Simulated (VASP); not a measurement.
Input of a VASP 6.6.1 run:

INCAR

```
SYSTEM = Sn
  PREC = Accurate
  ENCUT = 500
  EDIFF = 1E-6
  ISMEAR = -1
  SIGMA = 0.02
  LREAL = .False.
  LASPH = .True.
  NELM = 120
  ALGO = Normal
  ISIF = 2
  LWAVE = .False.
  LCHARG = .True.
  GGA = PE
  LELF = .True.
  LVHAR = .True.
  NBANDS = 21
  GGA_COMPAT = .False.
```

KPOINTS

```
Automatic mesh
0
Gamma
  9 9 9
  0 0 0
```

POSCAR

```
Sn
1.0
    0.0000000000      3.3279730280      3.3279730280
    3.3279730280      0.0000000000      3.3279730280
    3.3279730280      3.3279730280      0.0000000000
Sn
2
Direct
   -0.1250000000     -0.1250000000     -0.1250000000
    0.1250000000      0.1250000000      0.1250000000
```

Potentials or basis: VASP PAW PBE potentials, release 64 (Sn_d).

Run with:

```sh
$ cat potpaw_PBE.64/Sn_d/POTCAR > POTCAR
$ mpirun -np 1 vasp_std > vasp.out
```

(1) Estimate the band gap on the k mesh.

(2) Predict the pressure.

Answers

(1) zero (bands 14 and 15 overlap by 0.21 eV).

(2) 0.0 GPa.

Caveat: spin-orbit coupling is left out, which moves the levels of the heavy elements.

The PBE single point behind this (2 atoms in its input) took 45 s of wall time on one MPI rank of Intel Xeon 8481C. The host was shared with other jobs, which can slow a run.
